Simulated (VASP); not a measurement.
Here is a VASP 6.6.1 calculation.

The input INCAR:

```
SYSTEM = Fe3Ge
PREC = Accurate
ENCUT = 520
EDIFF = 1E-6
ISMEAR = -1
SIGMA = 0.05
LREAL = .FALSE.
LASPH = .TRUE.
NELM = 150
ALGO = Normal
ISIF = 2
LWAVE = .FALSE.
LCHARG = .TRUE.
ISPIN = 2
MAGMOM = 0 3 3 3
LORBIT = 11
LMAXMIX = 4
GGA = PS
LELF = .TRUE.
LVHAR = .TRUE.
NBANDS = 31
```

The input KPOINTS:

```
regular mesh
0
G
  7 7 7
  0 0 0
```

POSCAR

```
Fe3Ge
1.0
    3.6605005200      0.0000000000      0.0000000000
    0.0000000000      3.6605005200      0.0000000000
    0.0000000000      0.0000000000      3.6605005200
Ge Fe
1 3
Direct
   -0.0176500000      0.0011910000      0.0089700000
    0.5087000000      0.0087820000      0.5087540000
    0.4966350000      0.5154850000      0.0115320000
    0.0041260000      0.4931650000      0.5008310000
```

Potentials or basis: VASP PAW PBE potentials, release 64 (Ge_d, Fe).

Run with:

```sh
$ cat potpaw_PBE.64/Ge_d/POTCAR potpaw_PBE.64/Fe/POTCAR > POTCAR
$ mpirun -np 1 vasp_std > vasp.out
```

What does it give for the site moments?

Ge -0.14; Fe +2.17, +2.18 (each value once) μB.

Estimate the net moment.

6.39 μB per cell.

Forces on the atoms (eV/Å):
```
Ge   0.550  0.077 -0.129
Fe  -0.458 -0.070  0.019
Fe  -0.116 -0.324 -0.130
Fe   0.024  0.318  0.240
```

Caveat: the cell differs from its parent crystal (atoms moved at random); the cell stands under tension; the PAW data sets were made with another functional, which shifts forces and pressure a little.

The PBEsol single point behind this (4 atoms in its input) took 3.7 min (wall time) on one MPI rank of Intel Xeon 6975P-C (Granite Rapids). The host was shared, so the time is rough.
